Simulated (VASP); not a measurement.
# AlRu (P1) in VASP: a series of runs, part 2 of 2

VASP 6.6.1.

## Step 4: Single point, PBE

File INCAR:

```
SYSTEM = AlRu
ALGO = Normal ; EDIFF = 1E-6
ENCUT = 520 ; GGA = PE
ISIF = 2 ; ISMEAR = -1
LASPH = .True. ; LCHARG = .False.
LREAL = Auto ; LWAVE = .False.
NBANDS = 82 ; NELM = 80
PREC = Accurate ; SIGMA = 0.1551
```

File KPOINTS:

```
Automatic mesh
0
Gamma
  2 2 2
  0.5 0.5 0.5
```

File POSCAR:

```
AlRu
1.0
    6.1005474391      0.0000000000      0.0000000000
    0.0000000000     -6.1005474391      0.0000000000
    0.0000000000      0.0000000000     -6.1005474391
Al Ru
8 8
Direct
   -0.0269036511      0.4906566222      0.5271697388
    0.0298835476      0.4959705715     -0.0325365882
    0.0108852526     -0.0179434716      0.4340372772
    0.0119290934      0.0354666531      0.0230266220
    0.5335047440      0.5095636139      0.5077011581
    0.4821054224      0.5341702581     -0.0655180546
    0.5258500212     -0.0091113135      0.4370819220
    0.4852113732      0.0208379660      0.0013318477
    0.2619207564      0.2625011962      0.2796640821
    0.2590283931      0.2536092073      0.7078269685
    0.2672120849      0.7411566003      0.2083193374
    0.2346771358      0.7746172040      0.7332261645
    0.7166132292      0.2642931665      0.2261152813
    0.7345986643      0.2609116667      0.7499361403
    0.7510086670      0.7067273950      0.1928312191
    0.7779410040      0.7675291516      0.7242153338
```

Potentials or basis: VASP PAW PBE potentials, release 64 (Al, Ru_pv).

On the command line:

```bash
$ cat potpaw_PBE.64/Al/POTCAR potpaw_PBE.64/Ru_pv/POTCAR > POTCAR
$ mpirun -np 1 vasp_std > vasp.out
```

OUTCAR:

```text
SYSTEM = AlRu
   EDIFF = 1E-6
   ENCUT = 520
   GGA = PE
   ISIF = 2
   ISMEAR = -1
   LASPH = .True.
   LREAL = Auto
   NELM = 80
   PREC = Accurate

 ion  position               nearest neighbor table
   1  0.973  0.491  0.527-  16 2.39  14 2.43  10 2.52  12 2.67   5 2.69   9 2.71   2 2.71  13 2.78
                            15 2.78  11 3.06   3 3.06   3 3.16
   2  0.030  0.496  0.967-  15 2.54  12 2.55  11 2.55  10 2.58  14 2.66  16 2.70   1 2.71   9 2.77
                             6 2.78   4 2.83  13 2.85   4 3.31   6 3.36
   3  0.011  0.982  0.434-   9 2.48   4 2.53  11 2.55  12 2.61  16 2.62  15 2.74  13 2.79  10 2.80
                             7 2.96   1 3.06  14 3.07   7 3.14   1 3.16
   4  0.012  0.035  0.023-   3 2.53   9 2.59  13 2.59  11 2.63  12 2.74  14 2.74  15 2.76  10 2.78
                             2 2.83  16 2.83   8 2.89   8 3.22   2 3.31
   5  0.534  0.510  0.508-  14 2.45  13 2.54  16 2.54  10 2.59  15 2.63   6 2.63   9 2.64   1 2.69
                            12 2.80  11 2.82   7 2.97   7 3.19
   6  0.482  0.534  0.934-  12 2.44  11 2.47  15 2.51  14 2.53  10 2.59   5 2.63  16 2.63   2 2.78
                            13 2.81   8 3.00   9 3.00   8 3.16   2 3.36
   7  0.526  0.991  0.437-  13 2.41   9 2.50  11 2.60  15 2.67   8 2.68  16 2.70  10 2.82  14 2.82
                            12 2.86   3 2.96   5 2.97   3 3.14   5 3.19
   8  0.485  0.021  0.001-  13 2.47  11 2.50  14 2.61   9 2.63  10 2.67   7 2.68  12 2.70  15 2.77
                             4 2.89  16 2.90   6 3.00   6 3.16   4 3.22
   9  0.262  0.263  0.280-   3 2.48   7 2.50   4 2.59  10 2.61   8 2.63   5 2.64   1 2.71   2 2.77
                            13 2.79  11 2.95   6 3.00  11 3.21  13 3.34
  10  0.259  0.254  0.708-   1 2.52   2 2.58   6 2.59   5 2.59   9 2.61   8 2.67   4 2.78   3 2.80
                             7 2.82  14 2.91  12 2.93  12 3.19  14 3.21
  11  0.267  0.741  0.208-   6 2.47   8 2.50   2 2.55   3 2.55   7 2.60   4 2.63   5 2.82  12 2.91
                             9 2.95  15 2.96   1 3.06  15 3.16   9 3.21  12 3.21
  12  0.235  0.775  0.733-   6 2.44   2 2.55   3 2.61   1 2.67   8 2.70   4 2.74  16 2.79   5 2.80
                             7 2.86  11 2.91  10 2.93  10 3.19  11 3.21  16 3.31
  13  0.717  0.264  0.226-   7 2.41   8 2.47   5 2.54   4 2.59  15 2.71   1 2.78   3 2.79   9 2.79
                             6 2.81   2 2.85  14 2.91  14 3.20   9 3.34
  14  0.735  0.261  0.750-   1 2.43   5 2.45   6 2.53   8 2.61   2 2.66   4 2.74   7 2.82  13 2.91
                            10 2.91  16 3.03   3 3.07  16 3.11  13 3.20  10 3.21
  15  0.751  0.707  0.193-   6 2.51   2 2.54   5 2.63   7 2.67  13 2.71   3 2.74   4 2.76   8 2.77
                             1 2.78  16 2.89  11 2.96  11 3.16  16 3.27
  16  0.778  0.768  0.724-   1 2.39   5 2.54   3 2.62   6 2.63   7 2.70   2 2.70  12 2.79   4 2.83
                            15 2.89   8 2.90  14 3.03  14 3.11  15 3.27  12 3.31

  LATTYP: Found a simple cubic cell.
 ALAT       =     6.1005474391

  Lattice vectors:

 A1 = (   6.1005474391,   0.0000000000,   0.0000000000)
 A2 = (   0.0000000000,  -6.1005474391,   0.0000000000)
 A3 = (   0.0000000000,   0.0000000000,  -6.1005474391)

Analysis of symmetry for initial positions (statically):
=====================================================================
 Subroutine PRICEL returns:
 Original cell was already a primitive cell.

 Routine SETGRP: Setting up the symmetry group for a
 simple cubic supercell.

 Subroutine GETGRP returns: Found  1 space group operations
 (whereof  1 operations were pure point group operations)
 out of a pool of 48 trial point group operations.

The static configuration has the point symmetry C_1 .

Analysis of symmetry for dynamics (positions and initial velocities):
=====================================================================
 Subroutine PRICEL returns:
 Original cell was already a primitive cell.

[... 102 lines left out ...]
   NGX,Y,Z   is equivalent  to a cutoff of  13.08, 13.08, 13.08 a.u.
   NGXF,Y,Z  is equivalent  to a cutoff of  26.16, 26.16, 26.16 a.u.
 SYSTEM =  AlRu
   PREC   = accura    normal or accurate (medium, high low for compatibility)
   ISTART =      0    job   : 0-new  1-cont  2-samecut
   ICHARG =      2    charge: 1-file 2-atom 10-const
   ISPIN  =      1    spin polarized calculation?
   LNONCOLLINEAR =      F non collinear calculations
   LSORBIT =      F    spin-orbit coupling
   LASPH  =      T    aspherical Exc in radial PAW
   ENCUT  =  520.0 eV  38.22 Ry    6.18 a.u.  11.34 11.34 11.34*2*pi/ulx,y,z
   NELM   =     80;   NELMIN=  2; NELMDL= -5     # of ELM steps
   EDIFF  = 0.1E-05   stopping-criterion for ELM
   LREAL  =      T    real-space projection
   EDIFFG = 0.1E-04   stopping-criterion for IOM
   NSW    =      0    number of steps for IOM
   IBRION =     -1    ionic relax: 0-MD 1-quasi-New 2-CG
   NFREE  =      0    steps in history (QN), initial steepest desc. (CG)
   ISIF   =      2    stress and relaxation
   ISYM   =      2    0-nonsym 1-usesym 2-fastsym
   POTIM  = 0.5000    time-step for ionic-motion
   TEBEG  =    0.0;   TEEND  =   0.0 temperature during run
   PSTRESS=    0.0 pullay stress
   NELECT =     136.0000    total number of electrons
   NUPDOWN=      -1.0000    fix difference up-down
   EMIN   =  10.00;   EMAX   =-10.00  energy-range for DOS
   EFERMI =   0.00;   METHOD = LEGACY
   ISMEAR =    -1;   SIGMA  =   0.16  broadening in eV -4-tet -1-fermi 0-gaus
   EFERMI_NEDOS =   21; number of points for ismear=-14 and -15
   IALGO  =     38    algorithm
   IMIX   =      4    mixing-type and parameters
     AMIX     =   0.40;   BMIX     =  1.00
     AMIX_MAG =   1.60;   BMIX_MAG =  1.00
  volume/ion in A,a.u.               =      14.19        95.76
  Fermi-wavevector in a.u.,A,eV,Ry     =   1.380021  2.607861 25.911719  1.904458
  Thomas-Fermi vector in A             =   2.504937
   LORBIT       =      0    0 simple, 1 ext, 2 COOP (PROOUT), +10 PAW based schemes
   GGA     = PE    functional components
   LHFCALC =     F    Hartree Fock is set to
   AEXX    =    0.0000 exact exchange contribution
   IVDW    =     0    specifies the selected vdW correction
   LEPSILON=     F    determine dielectric tensor
   LRPA    =     F    only Hartree local field effects (RPA)
 non-spin polarized calculation
  energy-cutoff  :      520.00
  volume of cell :      227.04
 maximum number of plane-waves:      6106
 NGX is ok and might be reduce to    48

 number of electron     136.0000002 magnetization

 Free energy of the ion-electron system (eV)
  ---------------------------------------------------
  ext. energy  EPLUGINS =         0.00000000
  ---------------------------------------------------
  free energy    TOTEN  =      -110.72164664 eV

  energy without entropy =     -109.52338182  energy(sigma->0) =     -110.12251423

 E-fermi :  10.0673     XC(G=0): -12.2438

 val. band max:       10.0623852420   @ k =   0.2500  -0.2500   0.2500
 cond. band min:      10.1102164715   @ k =  -0.2500  -0.2500   0.2500
 fundamental gap:      0.0478312296
 Fermi energy:        10.0673168541

 k-point     1 :       0.2500    0.2500    0.2500
  band No.  band energies     occupation
      1     -32.2705      2.00000
      2     -32.1429      2.00000
      3     -32.0847      2.00000
      4     -32.0641      2.00000
      5     -32.0104      2.00000
      6     -32.0011      2.00000
[... 321 lines left out ...]
     79      13.8319      0.00000
     80      14.1194      0.00000
 [bands above 80 left out]

------------------------ aborting loop because EDIFF is reached ----------------------------------------

  FORCE on cell =-STRESS in cart. coord.  units (eV):
  Direction    XX          YY          ZZ          XY          YZ          ZX
  --------------------------------------------------------------------------------------
  -------------------------------------------------------------------------------------
  Total       -0.7442922     -3.8207465      2.5912187     -0.4829583     -0.6232474      1.8647274
  in kB       -5.2522771    -26.9620168     18.2855580     -3.4081117     -4.3980954     13.1588973
  external PRESSURE =      -4.6429120 kB  Pullay stress =       0.0000000 kB

 VOLUME and BASIS-vectors are now :
 -----------------------------------------------------------------------------
  energy-cutoff  :      520.00
  volume of cell :      227.04
      direct lattice vectors                 reciprocal lattice vectors
     6.100547439  0.000000000  0.000000000     0.163919715  0.000000000  0.000000000
     0.000000000 -6.100547439  0.000000000     0.000000000 -0.163919715  0.000000000
     0.000000000  0.000000000 -6.100547439     0.000000000  0.000000000 -0.163919715

 POSITION                                       TOTAL-FORCE (eV/Angst)
 -----------------------------------------------------------------------------------
      5.93642     -2.99327     -3.21602         1.155688     -0.217075      2.028977
      0.18231     -3.02569     -5.90206        -0.501662      0.345121     -0.407470
      0.06641     -5.99108     -2.64786        -0.947006     -0.038307     -1.403838
      0.07277     -0.21637     -0.14047        -0.272812      0.528275      1.721469
      3.25467     -3.10862     -3.09725        -1.209421     -1.002066      0.846580
      2.94111     -3.25873     -5.70085         0.509657      0.969126     -0.781958
[... 8 lines left out ...]
      4.58156     -4.31142     -1.17638         0.493266     -1.122961     -1.020181
      4.74587     -4.68235     -4.41811        -0.583380     -1.285387     -0.836410
 -----------------------------------------------------------------------------------
    total drift:                                0.000790      0.001540      0.003820

  FREE ENERGIE OF THE ION-ELECTRON SYSTEM (eV)
  ---------------------------------------------------
  free  energy   TOTEN  =      -110.7216466441 eV

  energy  without entropy=     -109.5233818228  energy(sigma->0) =     -110.12251423
```

It took 85 s on 1 thread of Intel Xeon 6975P-C (Granite Rapids), shared host; peak memory 0.34 GiB.

Results:

* Free energy: -110.7216 eV
* Pressure: -0.5 GPa
* Largest force: 2.345 eV/Å
* Band gap on the k mesh: zero (filled and empty bands touch)

Forces on the atoms (eV/Å):
```
Al   1.156 -0.217  2.029
Al  -0.502  0.345 -0.407
Al  -0.947 -0.038 -1.404
Al  -0.273  0.528  1.721
Al  -1.209 -1.002  0.847
Al   0.510  0.969 -0.782
Al  -0.051  1.125 -2.011
Al   0.181  0.592  1.357
Ru  -0.398 -0.836  0.924
Ru  -0.255  0.967 -0.018
Ru  -0.628 -0.029 -1.229
Ru   0.095 -0.789  0.743
Ru   1.814 -0.924  0.324
Ru   0.599  1.716 -0.237
Ru   0.493 -1.123 -1.020
Ru  -0.583 -1.285 -0.836
```

Stress tensor (GPa, compression positive):
```
-0.53 -0.34  1.32
-0.34 -2.70 -0.44
 1.32 -0.44  1.83
```

Caveat: the k points lie up to 0.51 Å⁻¹ apart; the atoms stand as in a frame of molecular dynamics; forces of over 1 eV/Å act on the atoms, so gaps and moduli don't describe the material at rest.

## Step 5: Summary

```tsv
cell	pressure (GPa)	largest force (eV/Å)
as given, atomic positions A	-0.5	3.07
as given, atomic positions B	-1.7	3.34
as given, atomic positions C	-0.5	2.35
```

Alike in all rows: task single point; level PBE; potentials or basis VASP PAW PBE potentials, release 64 (Al, Ru_pv); no spin polarisation; k mesh 2 × 2 × 2, shifted; cutoff (eV) 520; smearing fermi-dirac 0.1551 eV.

Caveats: all runs use coarse meshes; the atoms stand as in a frame of molecular dynamics; forces of over 1 eV/Å act on the atoms, so gaps and moduli don't describe the material at rest.

Absolute energies hang on the potentials; compare differences alone.

The gap in the log of VASP goes by the Fermi energy; the results here count the filled bands.